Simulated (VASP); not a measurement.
Wanted: the native input for a VASP 6.6.1 run.

| Property | Result |
| --- | --- |
| Task | single point |
| Functional | PBE |
| Potentials or basis | VASP PAW PBE potentials, release 64 (Al, N, F) |
| Cutoff | 520 eV |
| k mesh | 6 × 6 × 4 |
| Occupations | gaussian, width 0.1 eV |
| Spin | no spin polarisation |
| Dipole correction | no |
| Further INCAR settings | ALGO = Normal; EDIFF = 1e-06; NBANDS = 25 |

The structure of Al2NF3 lies in POSCAR:

```
Al2NF3
1.0
    3.9519780800      0.0000000000      0.0000000000
   -1.9759890400      3.4225134100      0.0000000000
    0.0000000000      0.0000000000      6.2956306300
Al N F
2 1 3
Direct
    0.3333333300      0.6666666700      0.2521899900
    0.6666666700      0.3333333300      0.7478100100
    0.0000000000      0.0000000000      0.0000000000
    0.3333333300      0.6666666700      0.6439999900
    0.6666666700      0.3333333300      0.3560000100
    0.0000000000      0.0000000000      0.5000000000
```

The cell was generated, and may not be a known phase.

The input as run:

INCAR

```
SYSTEM = Al2NF3
ALGO     = Normal         ! electronic algorithm
EDIFF    = 1E-6           ! SCF threshold, eV
ENCUT    = 520            ! plane-wave cutoff, eV
GGA      = PE             ! functional
ISIF     = 2              ! what is computed and relaxed
ISMEAR   = 0              ! smearing method
LASPH    = .True.         ! aspherical terms in the spheres
LCHARG   = .True.         ! write CHGCAR
LELF     = .True.         ! ELF
LREAL    = .False.        ! projectors in reciprocal space
LVHAR    = .True.       
LWAVE    = .False.        ! write WAVECAR
NBANDS   = 25             ! bands
NELM     = 60             ! most SCF steps
PREC     = Accurate       ! precision mode
SIGMA    = 0.1            ! smearing width, eV
```

KPOINTS

```
k-points
0
Gamma
  6 6 4
  0 0 0
```

Potentials or basis: VASP PAW PBE potentials, release 64 (Al, N, F).

Command:

```console
$ cat potpaw_PBE.64/Al/POTCAR potpaw_PBE.64/N/POTCAR potpaw_PBE.64/F/POTCAR > POTCAR
$ mpirun -np 1 vasp_std > vasp.out
```

It gave:

| Item | Value |
| --- | --- |
| Pressure | -25.9 GPa |
| Largest force | 0.462 eV/Å |
| Band gap on the k mesh | zero (bands 16 and 17 overlap by 0.02 eV) |

Caveat: the cell stands under tension; semilocal functionals underestimate gaps, and a narrow one can read as zero.

It took 21 s on 1 thread of Intel(R) Xeon(R) 6975P-C (Granite Rapids), with other jobs on the host, peak memory 0.21 GiB.
